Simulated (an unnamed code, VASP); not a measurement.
ZrS2: VASP beside the unnamed code

```
Zr S
1.0
     3.72195    0.00000    0.00000
    -1.86098    3.22331    0.00000
     0.00000    0.00000   32.00000
Zr S
1 2
Direct
  0.00000 0.00000 0.50000
  0.33333 0.66667 0.54450
  0.66667 0.33333 0.45550
```

Change from the starting cell: biaxial strain +0.020, atoms relaxed.

Alike in both runs: functional PBE; dispersion D3(BJ); k mesh 9 × 9 × 1; occupations gaussian, width 0.02 eV; no spin polarisation.

The unnamed code relaxed the structure, and its values are those at the end. VASP's run is a single point on that final structure, the one shown.

|  | VASP | unnamed code |
| --- | --- | --- |
| version | VASP 6.6.1 | unnamed code |
| potentials or method | VASP PAW PBE potentials, release 64 (Zr_sv, S), cutoff 400 eV | scalar-relativistic, plane waves, PAW |
| valence electrons in the cell | 24 | 24 |

VASP gave:

```
gap on the k mesh at the Fermi level (eV) : 1.35
least direct gap on the mesh (eV)         : 1.71
rms of the force components (eV/Å)        : 0.005
```

Problem. Which values does the unnamed code return?

Solution. gap on the k mesh at the Fermi level (eV): 1.35; least direct gap on the mesh (eV): 1.70; rms of the force components (eV/Å): 0.000.

The unnamed code's warnings: stress scf threshold loose.

Run times:

|  | VASP | unnamed code |
| --- | --- | --- |
| wall time | not given | 48 s |
| run on | 1 core | 1 thread |
| processor | AMD EPYC 9R45 (Zen 5) | not recorded |
| launch command | `mpirun -np 1 vasp_std > vasp.out` | `dft run input.yaml --threads 1 --pin off --max-ram 3072MiB --backend cpu --events-out ev --progress --plain --runs-dir out` |

Each time is that of a single run on a host shared with other jobs, which can slow it. The unnamed code's time covers its whole relaxation, of 4 steps. The unnamed code was a development build.
